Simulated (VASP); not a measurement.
# CdS in VASP: single point with PBE

Aim: the single point of CdS with PBE.

All numbers are computed with VASP 6.6.1; they aren't measurements. Logs are shortened: lines on timing, memory, paths and dates and some standing lists are left out, and cuts for length are marked.

### 1 The cell of the first run

The cell holds a slab with vacuum, 28 atoms: a = 4.195 Å, b = 6.836 Å, c = 37.009 Å, α = 90.00°, β = 90.00°, γ = 90.00°.

### 2 Single point, PBE

INCAR reads:

```
PREC = Accurate
ENCUT = 400
EDIFF = 1E-6
ISMEAR = 0
SIGMA = 0.03
LREAL = False
LASPH = True
NELM = 120
ALGO = Normal
ISIF = 2
LWAVE = False
LCHARG = False
LDIPOL = True
IDIPOL = 3
DIPOL = 0.5 0.5 0.500
GGA = PE
NBANDS = 146
GGA_COMPAT = False
NELMDL = -8
```

KPOINTS reads:

```
regular mesh
0
Gamma
  4 3 1
```

POSCAR reads:

```
CdS
1.0
    4.1949516739      0.0000000000      0.0000000000
    0.0000000000      6.8358413476      0.0000000000
    0.0000000000      0.0000000000     37.0086497090
Cd S
14 14
Direct
    0.5000000000     -0.0448633054      0.2025077207
    1.0000000000      0.5170800405      0.2188359205
    1.0000000000      0.0034299431      0.2880041706
    0.5000000000      0.5063743982      0.3192268959
    0.5000000000      0.0011831800      0.3853109911
    1.0000000000      0.5014718417      0.4180277912
    1.0000000000      0.0004822517      0.4834978236
    0.5000000000      0.5004822436      0.5165021736
    0.5000000000      0.0014717961      0.5819722126
    1.0000000000      0.5011831091      0.6146889961
    1.0000000000      0.0063742963      0.6807731088
    0.5000000000      0.5034298978      0.7119957904
    0.5000000000      0.0170796183      0.7811640611
    1.0000000000      0.4551367389      0.7974922380
    0.5000000000      0.6123186271      0.1845794100
    1.0000000000      0.1312042814      0.2219190469
    1.0000000000      0.6284279699      0.2862699745
    0.5000000000      0.1293532990      0.3200989390
    0.5000000000      0.6253175140      0.3851115495
    1.0000000000      0.1250406121      0.4180553002
    1.0000000000      0.6241799923      0.4836120677
    0.5000000000      0.1241799618      0.5163879335
    0.5000000000      0.6250405797      0.5819446931
    1.0000000000      0.1253174231      0.6148884684
    1.0000000000      0.6293532502      0.6799010521
    0.5000000000      0.1284278544      0.7137300716
    0.5000000000      0.6312040057      0.7780809476
    1.0000000000      0.1123185794      0.8154206516
```

Potentials or basis: VASP PAW PBE potentials, release 64 (Cd, S).

The run is started by

```bash
$ cat potpaw_PBE.64/Cd/POTCAR potpaw_PBE.64/S/POTCAR > POTCAR
$ mpirun -np 1 vasp_std > vasp.out
```

OUTCAR:

```text
PREC = Accurate
   ENCUT = 400
   EDIFF = 1E-6
   ISMEAR = 0
   LREAL = False
   LASPH = True
   NELM = 120
   ISIF = 2
   GGA = PE
   NELMDL = -8

 ion  position               nearest neighbor table
   1  0.500  0.955  0.203-  15 2.44  16 2.52  16 2.52   2 3.71   2 3.71
   2  0.000  0.517  0.219-  15 2.54  15 2.54  17 2.61  16 2.64   1 3.71   1 3.71
   3  0.000  0.003  0.288-  18 2.56  18 2.56  17 2.56  16 2.60
   4  0.500  0.506  0.319-  17 2.57  17 2.57  19 2.57  18 2.58
   5  0.500  0.001  0.385-  20 2.57  20 2.57  18 2.57  19 2.57
   6  0.000  0.501  0.418-  21 2.57  19 2.57  19 2.57  20 2.57
   7  0.000  0.000  0.483-  20 2.57  22 2.57  22 2.57  21 2.57
   8  0.500  0.500  0.517-  23 2.57  21 2.57  21 2.57  22 2.57
   9  0.500  0.001  0.582-  22 2.57  24 2.57  24 2.57  23 2.57
  10  0.000  0.501  0.615-  23 2.57  23 2.57  25 2.57  24 2.57
  11  0.000  0.006  0.681-  26 2.57  26 2.57  24 2.57  25 2.58
  12  0.500  0.503  0.712-  25 2.56  25 2.56  26 2.56  27 2.60
  13  0.500  0.017  0.781-  28 2.54  28 2.54  26 2.61  27 2.64  14 3.71  14 3.71
  14  0.000  0.455  0.797-  28 2.44  27 2.52  27 2.52  13 3.71  13 3.71
  15  0.500  0.612  0.185-   1 2.44   2 2.54   2 2.54
  16  0.000  0.131  0.222-   1 2.52   1 2.52   3 2.60   2 2.64
  17  0.000  0.628  0.286-   3 2.56   4 2.57   4 2.57   2 2.61
  18  0.500  0.129  0.320-   3 2.56   3 2.56   5 2.57   4 2.58
  19  0.500  0.625  0.385-   6 2.57   6 2.57   5 2.57   4 2.57
  20  0.000  0.125  0.418-   5 2.57   5 2.57   7 2.57   6 2.57
  21  0.000  0.624  0.484-   6 2.57   8 2.57   8 2.57   7 2.57
  22  0.500  0.124  0.516-   9 2.57   7 2.57   7 2.57   8 2.57
  23  0.500  0.625  0.582-  10 2.57  10 2.57   8 2.57   9 2.57
  24  0.000  0.125  0.615-   9 2.57   9 2.57  10 2.57  11 2.57
  25  0.000  0.629  0.680-  12 2.56  12 2.56  10 2.57  11 2.58
  26  0.500  0.128  0.714-  12 2.56  11 2.57  11 2.57  13 2.61
  27  0.500  0.631  0.778-  14 2.52  14 2.52  12 2.60  13 2.64
  28  0.000  0.112  0.815-  14 2.44  13 2.54  13 2.54

  LATTYP: Found a simple orthorhombic cell.
 ALAT       =     4.1949516739
 B/A-ratio  =     1.6295399516
 C/A-ratio  =     8.8221873780

  Lattice vectors:

 A1 = (   4.1949516739,   0.0000000000,   0.0000000000)
 A2 = (   0.0000000000,   6.8358413476,   0.0000000000)
 A3 = (   0.0000000000,   0.0000000000,  37.0086497090)

Analysis of symmetry for initial positions (statically):
=====================================================================
 Subroutine PRICEL returns:
 Original cell was already a primitive cell.

 Routine SETGRP: Setting up the symmetry group for a
 simple orthorhombic supercell.

 Subroutine GETGRP returns: Found  4 space group operations
 (whereof  2 operations were pure point group operations)
 out of a pool of  8 trial point group operations.

The static configuration has the point symmetry C_1h.
 The point group associated with its full space group is C_2v.

Analysis of symmetry for dynamics (positions and initial velocities):
=====================================================================
 Subroutine PRICEL returns:
 Original cell was already a primitive cell.

 Routine SETGRP: Setting up the symmetry group for a
 simple orthorhombic supercell.

 Subroutine GETGRP returns: Found  4 space group operations
 (whereof  2 operations were pure point group operations)
 out of a pool of  8 trial point group operations.

The dynamic configuration has the point symmetry C_1h.
 The point group associated with its full space group is C_2v.

 Subroutine INISYM returns: Found  4 space group operations
 (whereof  2 operations are pure point group operations),
 and found     1 'primitive' translations

----------------------------------------------------------------------------------------

                                     Primitive cell

  volume of cell :    1061.2609

  direct lattice vectors                    reciprocal lattice vectors
     4.194951674  0.000000000  0.000000000     0.238381769  0.000000000  0.000000000
     0.000000000  6.835841348  0.000000000     0.000000000  0.146287772  0.000000000
     0.000000000  0.000000000 37.008649709     0.000000000  0.000000000  0.027020710

  length of vectors
     4.194951674  6.835841348 37.008649709     0.238381769  0.146287772  0.027020710

  position of ions in fractional coordinates (direct lattice)
[... 66 lines left out ...]
 generate k-points for:    4    3    1

 Generating k-lattice:

  Cartesian coordinates                     Fractional coordinates (reciprocal lattice)
     0.059595442  0.000000000  0.000000000     0.250000000  0.000000000  0.000000000
     0.000000000  0.048762591  0.000000000     0.000000000  0.333333333  0.000000000
     0.000000000  0.000000000  0.027020710     0.000000000  0.000000000  1.000000000

  Length of vectors
     0.059595442  0.048762591  0.027020710

  Shift w.r.t. Gamma in fractional coordinates (k-lattice)
     0.000000000  0.000000000  0.000000000

 Subroutine IBZKPT returns following result:
 ===========================================

 Found      6 irreducible k-points:

 Following reciprocal coordinates:
            Coordinates               Weight
  0.000000  0.000000  0.000000      1.000000
  0.250000  0.000000  0.000000      2.000000
  0.500000  0.000000  0.000000      1.000000
  0.000000  0.333333  0.000000      2.000000
  0.250000  0.333333  0.000000      4.000000
  0.500000  0.333333  0.000000      2.000000
   k-points           NKPTS =      6   k-points in BZ     NKDIM =      6   number of bands    NBANDS=    146
   number of dos      NEDOS =    301   number of ions     NIONS =     28
   total plane-waves  NPLWV = 336000
   dimension x,y,z NGX =    28 NGY =   48 NGZ =  250
   dimension x,y,z NGXF=    56 NGYF=   96 NGZF=  500
   ions per type =              14  14
   NGX,Y,Z   is equivalent  to a cutoff of  11.10, 11.67, 11.23 a.u.
   NGXF,Y,Z  is equivalent  to a cutoff of  22.19, 23.35, 22.46 a.u.
 SYSTEM =  unknown system
   PREC   = accura    normal or accurate (medium, high low for compatibility)
   ISTART =      0    job   : 0-new  1-cont  2-samecut
   ICHARG =      2    charge: 1-file 2-atom 10-const
   ISPIN  =      1    spin polarized calculation?
   LNONCOLLINEAR =      F non collinear calculations
   LSORBIT =      F    spin-orbit coupling
   LASPH  =      T    aspherical Exc in radial PAW
   ENCUT  =  400.0 eV  29.40 Ry    5.42 a.u.   6.84 11.15 60.35*2*pi/ulx,y,z
   NELM   =    120;   NELMIN=  2; NELMDL= -8     # of ELM steps
   EDIFF  = 0.1E-05   stopping-criterion for ELM
   LREAL  =      F    real-space projection
   EDIFFG = 0.1E-04   stopping-criterion for IOM
   NSW    =      0    number of steps for IOM
   IBRION =     -1    ionic relax: 0-MD 1-quasi-New 2-CG
   NFREE  =      0    steps in history (QN), initial steepest desc. (CG)
   ISIF   =      2    stress and relaxation
   ISYM   =      2    0-nonsym 1-usesym 2-fastsym
   POTIM  = 0.5000    time-step for ionic-motion
   TEBEG  =    0.0;   TEEND  =   0.0 temperature during run
   PSTRESS=    0.0 pullay stress
   NELECT =     252.0000    total number of electrons
   NUPDOWN=      -1.0000    fix difference up-down
   EMIN   =  10.00;   EMAX   =-10.00  energy-range for DOS
   EFERMI =   0.00;   METHOD = LEGACY
   ISMEAR =     0;   SIGMA  =   0.03  broadening in eV -4-tet -1-fermi 0-gaus
   EFERMI_NEDOS =   21; number of points for ismear=-14 and -15
   IALGO  =     38    algorithm
   IMIX   =      4    mixing-type and parameters
     AMIX     =   0.40;   BMIX     =  1.00
     AMIX_MAG =   1.60;   BMIX_MAG =  1.00
  volume/ion in A,a.u.               =      37.90       255.78
  Fermi-wavevector in a.u.,A,eV,Ry     =   1.013758  1.915725 13.982779  1.027705
  Thomas-Fermi vector in A             =   2.146946
   LORBIT       =      0    0 simple, 1 ext, 2 COOP (PROOUT), +10 PAW based schemes
   GGA     = PE    functional components
   LHFCALC =     F    Hartree Fock is set to
   AEXX    =    0.0000 exact exchange contribution
   IVDW    =     0    specifies the selected vdW correction
   LEPSILON=     F    determine dielectric tensor
   LRPA    =     F    only Hartree local field effects (RPA)
 non-spin polarized calculation
 Gauss-broadening in eV      SIGMA  =   0.03
  energy-cutoff  :      400.00
  volume of cell :     1061.26
 maximum number of plane-waves:     19342
 NGX is ok and might be reduce to    28
   NGX = 13   NGY = 23   NGZ =121

 dipolmoment           0.000000      0.000000      0.000000 electrons x Angstroem

 number of electron     252.0000109 magnetization

 dipolmoment           0.000000      0.000000     -0.000002 electrons x Angstroem

 Free energy of the ion-electron system (eV)
  ---------------------------------------------------
  ext. energy  EPLUGINS =         0.00000000
  ---------------------------------------------------
  free energy    TOTEN  =       -84.81507098 eV

  energy without entropy =      -84.81507098  energy(sigma->0) =      -84.81507098

 E-fermi :  -1.0373     XC(G=0):  -6.4273

 val. band max:       -1.1678319784   @ k =   0.0000   0.0000   0.0000
 cond. band min:       0.0345366385   @ k =   0.0000   0.0000   0.0000
 fundamental gap:      1.2023686169
 Fermi energy:        -1.0372656427

 k-point     1 :       0.0000    0.0000    0.0000
  band No.  band energies     occupation
      1     -13.3244      2.00000
      2     -13.3019      2.00000
      3     -13.2457      2.00000
      4     -13.1760      2.00000
      5     -13.0975      2.00000
      6     -13.0208      2.00000
[... 835 lines left out ...]
    137       2.9082      0.00000
    138       2.9082      0.00000
 [bands above 138 left out]

------------------------ aborting loop because EDIFF is reached ----------------------------------------

 vacuum level on the upper side and lower side of the slab       (xc-potential included)        -0.193        -0.193

  FORCE on cell =-STRESS in cart. coord.  units (eV):
  Direction    XX          YY          ZZ          XY          YZ          ZX
  --------------------------------------------------------------------------------------
  -------------------------------------------------------------------------------------
  Total       -0.8843674     -0.6401479     -1.0751226      0.0000000      0.0000000      0.0000000
  in kB       -1.3351226     -0.9664262     -1.6231042      0.0000000      0.0000000      0.0000000
  external PRESSURE =      -1.3082176 kB  Pullay stress =       0.0000000 kB

 VOLUME and BASIS-vectors are now :
 -----------------------------------------------------------------------------
  energy-cutoff  :      400.00
  volume of cell :     1061.26
      direct lattice vectors                 reciprocal lattice vectors
     4.194951674  0.000000000  0.000000000     0.238381769  0.000000000  0.000000000
     0.000000000  6.835841348  0.000000000     0.000000000  0.146287772  0.000000000
     0.000000000  0.000000000 37.008649709     0.000000000  0.000000000  0.027020710

 POSITION                                       TOTAL-FORCE (eV/Angst)
 -----------------------------------------------------------------------------------
      2.09748      6.52916      7.49454         0.000000     -0.034971      0.036610
      0.00000      3.53468      8.09882         0.000000     -0.034186     -0.035259
      0.00000      0.02345     10.65865         0.000000      0.028039      0.024171
      2.09748      3.46150     11.81416         0.000000      0.017821     -0.007871
      2.09748      0.00809     14.25984         0.000000      0.001283      0.017711
      0.00000      3.42798     15.47064         0.000000      0.004052     -0.002278
[... 20 lines left out ...]
      2.09748      4.31481     28.79573         0.000000      0.034402      0.007974
      0.00000      0.76779     30.17762         0.000000      0.003800      0.048345
 -----------------------------------------------------------------------------------
    total drift:                                0.000000      0.000584     -0.000733

  FREE ENERGIE OF THE ION-ELECTRON SYSTEM (eV)
  ---------------------------------------------------
  free  energy   TOTEN  =       -84.8150709810 eV

  energy  without entropy=      -84.8150709810  energy(sigma->0) =      -84.81507098

 vacuum level on the upper side and lower side of the slab         4.552         4.552
```

It took 54 min on 1 thread of Intel Xeon 8259CL, shared host; peak memory 0.95 GiB.

What came out:

```
Free energy            : -84.8151 eV
Largest force          : 0.051 eV/Å
Band gap on the k mesh : 1.20 eV
```

Forces in eV/Å, atoms in the order of the input:
```
Cd   0.000 -0.035  0.037
Cd   0.000 -0.034 -0.035
Cd   0.000  0.028  0.024
Cd   0.000  0.018 -0.008
Cd   0.000  0.001  0.018
Cd   0.000  0.004 -0.002
Cd   0.000  0.002  0.005
Cd   0.000  0.002 -0.005
Cd   0.000  0.004  0.002
Cd   0.000  0.001 -0.018
Cd   0.000  0.018  0.008
Cd   0.000  0.028 -0.024
Cd   0.000 -0.034  0.035
Cd   0.000 -0.035 -0.037
S    0.000  0.004 -0.048
S    0.000  0.034 -0.008
S    0.000 -0.029 -0.007
S    0.000 -0.005 -0.004
S    0.000  0.004  0.005
S    0.000  0.004  0.012
S    0.000  0.003 -0.009
S    0.000  0.003  0.009
S    0.000  0.004 -0.012
S    0.000  0.004 -0.005
S    0.000 -0.005  0.004
S    0.000 -0.029  0.007
S    0.000  0.034  0.008
S    0.000  0.004  0.048
```
